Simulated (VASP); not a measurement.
# LiHF2 (C2/m) in VASP: notebook, part 2 of 2

VASP 6.6.1. Earlier steps stand in the parts before.

**3. Single point, LDA**

The input, INCAR:

```
SYSTEM = LiHF2
  PREC = Accurate
  ENCUT = 520
  EDIFF = 1E-6
  ISMEAR = 0
  SIGMA = 0.1
  LREAL = .False.
  LASPH = .True.
  NELM = 100
  ALGO = Normal
  ISIF = 2
  LWAVE = .False.
  LCHARG = .False.
  GGA = CA
  NBANDS = 17
```

The input, KPOINTS:

```
regular mesh
0
Gamma
  8 8 4
  0 0 0
```

The input, POSCAR:

```
LiHF2
1.0
    2.5474960000     -1.5348990000      0.0000000000
    2.5474960000      1.5348990000      0.0000000000
   -2.5269440000      0.0000000000      4.2015200000
Li H F
1 1 2
Direct
    0.0000000000      0.0000000000      0.0000000000
    0.0000000000      0.0000000000      0.5000000000
    0.2098030000      0.2098030000      0.7507020000
    0.7901970000      0.7901970000      0.2492980000
```

Potentials or basis: VASP PAW LDA potentials, release 64 (Li_sv, H, F).

Started as:

```
cat potpaw_LDA.64/Li_sv/POTCAR potpaw_LDA.64/H/POTCAR potpaw_LDA.64/F/POTCAR > POTCAR
mpirun -np 1 vasp_std > vasp.out
```

OUTCAR:

```text
SYSTEM = LiHF2
   PREC = Accurate
   ENCUT = 520
   EDIFF = 1E-6
   ISMEAR = 0
   LREAL = .False.
   LASPH = .True.
   NELM = 100
   ISIF = 2
   GGA = CA

 ion  position               nearest neighbor table
   1  0.000  0.000  0.000-   3 2.00   4 2.00   4 2.04   4 2.04   3 2.04   3 2.04
   2  0.000  0.000  0.500-   3 1.14   4 1.14
   3  0.210  0.210  0.751-   2 1.14   1 2.00   1 2.04   1 2.04
   4  0.790  0.790  0.249-   2 1.14   1 2.00   1 2.04   1 2.04

  LATTYP: Found a base centered monoclinic cell.
 ALAT       =     5.0949920000
 B/A-ratio  =     0.6025128204
 C/A-ratio  =     0.9622936342
 COS(beta)  =    -0.5154000998

  Lattice vectors:

 A1 = (   2.5474960000,  -1.5348990000,   0.0000000000)
 A2 = (   2.5474960000,   1.5348990000,   0.0000000000)
 A3 = (  -2.5269440000,   0.0000000000,   4.2015200000)

Analysis of symmetry for initial positions (statically):
=====================================================================
 Subroutine PRICEL returns:
 Original cell was already a primitive cell.

 Routine SETGRP: Setting up the symmetry group for a
 base centered monoclinic supercell.

 Subroutine GETGRP returns: Found  4 space group operations
 (whereof  4 operations were pure point group operations)
 out of a pool of  4 trial point group operations.

The static configuration has the point symmetry C_2h.

Analysis of symmetry for dynamics (positions and initial velocities):
=====================================================================
 Subroutine PRICEL returns:
 Original cell was already a primitive cell.

 Routine SETGRP: Setting up the symmetry group for a
 base centered monoclinic supercell.

 Subroutine GETGRP returns: Found  4 space group operations
 (whereof  4 operations were pure point group operations)
 out of a pool of  4 trial point group operations.

The dynamic configuration has the point symmetry C_2h.

 Subroutine INISYM returns: Found  4 space group operations
 (whereof  4 operations are pure point group operations),
 and found     1 'primitive' translations

----------------------------------------------------------------------------------------

                                     Primitive cell

  volume of cell :      32.8571

  direct lattice vectors                    reciprocal lattice vectors
     2.547496000 -1.534899000  0.000000000     0.196271162 -0.325754333  0.118044478
     2.547496000  1.534899000  0.000000000     0.196271162  0.325754333  0.118044478
    -2.526944000  0.000000000  4.201520000     0.000000000  0.000000000  0.238009101

  length of vectors
     2.974163884  2.974163884  4.902878368     0.398211945  0.398211945  0.238009101

  position of ions in fractional coordinates (direct lattice)
     0.000000000  0.000000000  0.000000000
     0.000000000  0.000000000  0.500000000
     0.209803000  0.209803000  0.750702000
     0.790197000  0.790197000  0.249298000

  ion indices of the primitive-cell ions
   primitive index   ion index
                 1           1
                 2           2
                 3           3
                 4           4

----------------------------------------------------------------------------------------

 KPOINTS: regular mesh

[... 25 lines left out ...]
  0.125000  0.000000 -0.000000      4.000000
  0.250000  0.000000 -0.000000      4.000000
  0.375000 -0.000000  0.000000      4.000000
  0.500000  0.000000 -0.000000      2.000000
  0.125000  0.125000 -0.000000      2.000000
[... 16 lines left out ...]
  0.125000  0.000000  0.250000      4.000000
  0.250000  0.000000  0.250000      4.000000
 [... further k-points ...]
   k-points           NKPTS =     78   k-points in BZ     NKDIM =     78   number of bands    NBANDS=     17
   number of dos      NEDOS =    301   number of ions     NIONS =      4
   total plane-waves  NPLWV =  20736
   dimension x,y,z NGX =    24 NGY =   24 NGZ =   36
   dimension x,y,z NGXF=    48 NGYF=   48 NGZF=   72
   ions per type =               1   1   2
   NGX,Y,Z   is equivalent  to a cutoff of  13.42, 13.42, 12.21 a.u.
   NGXF,Y,Z  is equivalent  to a cutoff of  26.83, 26.83, 24.41 a.u.
 SYSTEM =  LiHF2
   PREC   = accura    normal or accurate (medium, high low for compatibility)
   ISTART =      0    job   : 0-new  1-cont  2-samecut
   ICHARG =      2    charge: 1-file 2-atom 10-const
   ISPIN  =      1    spin polarized calculation?
   LNONCOLLINEAR =      F non collinear calculations
   LSORBIT =      F    spin-orbit coupling
   LASPH  =      T    aspherical Exc in radial PAW
   ENCUT  =  520.0 eV  38.22 Ry    6.18 a.u.   5.53  5.53  9.12*2*pi/ulx,y,z
   NELM   =    100;   NELMIN=  2; NELMDL= -5     # of ELM steps
   EDIFF  = 0.1E-05   stopping-criterion for ELM
   LREAL  =      F    real-space projection
   EDIFFG = 0.1E-04   stopping-criterion for IOM
   NSW    =      0    number of steps for IOM
   IBRION =     -1    ionic relax: 0-MD 1-quasi-New 2-CG
   NFREE  =      0    steps in history (QN), initial steepest desc. (CG)
   ISIF   =      2    stress and relaxation
   ISYM   =      2    0-nonsym 1-usesym 2-fastsym
   POTIM  = 0.5000    time-step for ionic-motion
   TEBEG  =    0.0;   TEEND  =   0.0 temperature during run
   PSTRESS=    0.0 pullay stress
   NELECT =      18.0000    total number of electrons
   NUPDOWN=      -1.0000    fix difference up-down
   EMIN   =  10.00;   EMAX   =-10.00  energy-range for DOS
   EFERMI =   0.00;   METHOD = LEGACY
   ISMEAR =     0;   SIGMA  =   0.10  broadening in eV -4-tet -1-fermi 0-gaus
   EFERMI_NEDOS =   21; number of points for ismear=-14 and -15
   IALGO  =     38    algorithm
   IMIX   =      4    mixing-type and parameters
     AMIX     =   0.40;   BMIX     =  1.00
     AMIX_MAG =   1.60;   BMIX_MAG =  1.00
  volume/ion in A,a.u.               =       8.21        55.43
  Fermi-wavevector in a.u.,A,eV,Ry     =   1.339540  2.531364 24.413858  1.794368
  Thomas-Fermi vector in A             =   2.467924
   LORBIT       =      0    0 simple, 1 ext, 2 COOP (PROOUT), +10 PAW based schemes
   GGA     = CA    functional components
   LHFCALC =     F    Hartree Fock is set to
   AEXX    =    0.0000 exact exchange contribution
   IVDW    =     0    specifies the selected vdW correction
   LEPSILON=     F    determine dielectric tensor
   LRPA    =     F    only Hartree local field effects (RPA)
 non-spin polarized calculation
 Gauss-broadening in eV      SIGMA  =   0.10
  energy-cutoff  :      520.00
  volume of cell :       32.86
 maximum number of plane-waves:       907
 NGX is ok and might be reduce to    24
   NGX = 11   NGY = 11   NGZ = 19

 number of electron      18.0000006 magnetization

 Free energy of the ion-electron system (eV)
  ---------------------------------------------------
  ext. energy  EPLUGINS =         0.00000000
  ---------------------------------------------------
  free energy    TOTEN  =       -19.73850952 eV

  energy without entropy =      -19.73850952  energy(sigma->0) =      -19.73850952

 E-fermi :  -2.6418     XC(G=0):  -9.9670

 val. band max:       -3.0668822057   @ k =   0.1250   0.1250   0.5000
 cond. band min:       5.0959965653   @ k =   0.0000   0.0000   0.0000
 fundamental gap:      8.1628787710
 Fermi energy:        -2.6417817678

 k-point     1 :       0.0000    0.0000    0.0000
  band No.  band energies     occupation
      1     -42.4900      2.00000
      2     -23.6687      2.00000
      3     -22.0796      2.00000
      4      -8.4589      2.00000
      5      -3.4294      2.00000
      6      -3.3920      2.00000
[... 457 lines left out ...]
      4      -7.4566      2.00000
      5      -4.7704      2.00000
      6      -4.5917      2.00000
[... 9 lines left out ...]
     16      16.7025      0.00000
     17      20.5709      0.00000

 [... further k-points ...]

------------------------ aborting loop because EDIFF is reached ----------------------------------------

  FORCE on cell =-STRESS in cart. coord.  units (eV):
  Direction    XX          YY          ZZ          XY          YZ          ZX
  --------------------------------------------------------------------------------------
  -------------------------------------------------------------------------------------
  Total       -0.9016433     -1.1759394     -0.2488526      0.0000000      0.0000000     -0.2995972
  in kB      -43.9658633    -57.3410676    -12.1345312      0.0000000      0.0000000    -14.6089347
  external PRESSURE =     -37.8138207 kB  Pullay stress =       0.0000000 kB

 VOLUME and BASIS-vectors are now :
 -----------------------------------------------------------------------------
  energy-cutoff  :      520.00
  volume of cell :       32.86
      direct lattice vectors                 reciprocal lattice vectors
     2.547496000 -1.534899000  0.000000000     0.196271162 -0.325754333  0.118044478
     2.547496000  1.534899000  0.000000000     0.196271162  0.325754333  0.118044478
    -2.526944000  0.000000000  4.201520000     0.000000000  0.000000000  0.238009101

 POSITION                                       TOTAL-FORCE (eV/Angst)
 -----------------------------------------------------------------------------------
      0.00000      0.00000      0.00000        -0.000000      0.000000      0.000000
     -1.26347      0.00000      2.10076        -0.000000      0.000000      0.000000
     -0.82804      0.00000      3.15409        -0.018176      0.000000      0.298667
      3.39609      0.00000      1.04743         0.018176      0.000000     -0.298667
 -----------------------------------------------------------------------------------
    total drift:                               -0.000000      0.000000      0.000000

  FREE ENERGIE OF THE ION-ELECTRON SYSTEM (eV)
  ---------------------------------------------------
  free  energy   TOTEN  =       -19.7385095246 eV

  energy  without entropy=      -19.7385095246  energy(sigma->0) =      -19.73850952
```

Run time: 28 s. Hardware: 1 thread of Intel Xeon Platinum 8375C at 2.90GHz (Ice Lake), shared host; peak memory 0.15 GiB.

Results:

```
Free energy            : -19.7385 eV
Largest force          : 0.299 eV/Å
Band gap on the k mesh : 8.16 eV, indirect (least direct gap 8.27 eV)
```

Forces on the atoms (eV/Å):
```
Li   0.000  0.000  0.000
H    0.000  0.000  0.000
F   -0.018  0.000  0.299
F    0.018  0.000 -0.299
```

Caveat: the cutoff is under 1.25 times the usual one of these potentials, so pressure, stress and relaxed cells hold a basis-set (Pulay) error. A k mesh can miss the band edges.
